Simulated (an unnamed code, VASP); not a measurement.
**Hf3N4: VASP beside the unnamed code**

```
Hf N
1.0
     1.70699    0.98553    8.44924
    -1.70699    0.98553    8.44924
     0.00000   -1.97106    8.44924
Hf N
3 4
Direct
  0.22203 0.22203 0.22203
  0.77797 0.77797 0.77797
  0.00000 0.00000 0.00000
  0.62191 0.62191 0.62191
  0.86774 0.86774 0.86774
  0.13226 0.13226 0.13226
  0.37809 0.37809 0.37809
```

Alike in both runs: functional PBE; k mesh 6 × 6 × 6; occupations gaussian, width 0.02 eV; no spin polarisation.

The unnamed code relaxed the structure, and its values are those at the end. VASP's run is a single point on that final structure, the one shown.

|  | VASP | unnamed code |
| --- | --- | --- |
| version | VASP 6.6.1 | unnamed code |
| potentials or method | VASP PAW PBE potentials, release 64 (Hf_pv, N), cutoff 600 eV | scalar-relativistic, plane waves, PAW |
| valence electrons in the cell | 50 | 98 |

VASP gave:

* gap on the k mesh at the Fermi level (eV): 1.07
* least direct gap on the mesh (eV): 1.55
* pressure (GPa): -2.1
* rms of the force components (eV/Å): 0.032

Task: Which values does the unnamed code return?

Result: gap on the k mesh at the Fermi level (eV): 1.09; least direct gap on the mesh (eV): 1.57; pressure (GPa): 0.0; rms of the force components (eV/Å): 0.000.

The functional is the same, so the differences come from potentials, cutoffs and numerics. VASP's potentials hold 50 valence electrons a cell and the unnamed code's 98, so a difference there can come from the potentials and not from the codes.

Neither program's run includes spin-orbit coupling.

Run times:

- unnamed code: 93 s of wall time on 2 threads of an Intel Xeon at 2.5 GHz (Skylake/Cascade Lake), started by `dft run input.yaml --threads 2 --pin off --max-ram 5120MiB --backend cpu --events-out ev --progress --plain --runs-dir out`.

Each time is that of a single run on a host shared with other jobs, which can slow it. The unnamed code's time covers its whole relaxation, of 9 steps. The unnamed code was a development build. These times show the scale of the cost.
